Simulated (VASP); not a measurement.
Here is a VASP 6.6.1 calculation.

File INCAR:

```
SYSTEM = C
ALGO = Normal ; DIPOL = 0.5 0.5 0.500
EDIFF = 1E-6 ; ENCUT = 520
GGA = PE ; GGA_COMPAT = .FALSE.
IDIPOL = 3 ; ISIF = 2
ISMEAR = 0 ; IVDW = 12
LASPH = .TRUE. ; LCHARG = .TRUE.
LDIPOL = .TRUE. ; LELF = .TRUE.
LREAL = .FALSE. ; LVACPOTAV = .TRUE.
LVHAR = .TRUE. ; LWAVE = .FALSE.
NBANDS = 16 ; NELM = 120
NELMDL = -8 ; PREC = Accurate
SIGMA = 0.05
```

KPOINTS

```
k-points
0
G
  48 48 1
  0 0 0
```

File POSCAR:

```
C
1.0
    2.4599989200      0.0000000000      0.0000000000
   -1.2299994600      2.1304215600      0.0000000000
    0.0000000000      0.0000000000     20.3673001571
C
4
Direct
    0.0000000000      0.0000000000      0.4173803001
    0.6666666668      0.3333333332      0.4173724086
    0.6666666668      0.3333333332      0.5826275919
    0.3333333332      0.6666666664      0.5826196994
```

Potentials or basis: VASP PAW PBE potentials, release 64 (C).

Run with:

```console
$ cat potpaw_PBE.64/C/POTCAR > POTCAR
$ mpirun -np 1 vasp_std > vasp.out
```

Predict the largest force.

0.016 eV/Å.

What does it give for the band gap on the k mesh?

Zero (filled and empty bands touch).

Forces in eV/Å, atoms in the order of the input:
```
C    0.000  0.000 -0.016
C    0.000  0.000  0.002
C    0.000  0.000 -0.002
C    0.000  0.000  0.016
```

Cost: the PBE+D3(BJ) single point behind this (4 atoms in its input) took 11 min of wall time on one MPI rank of Intel Xeon 8259CL. The host was shared with other jobs.
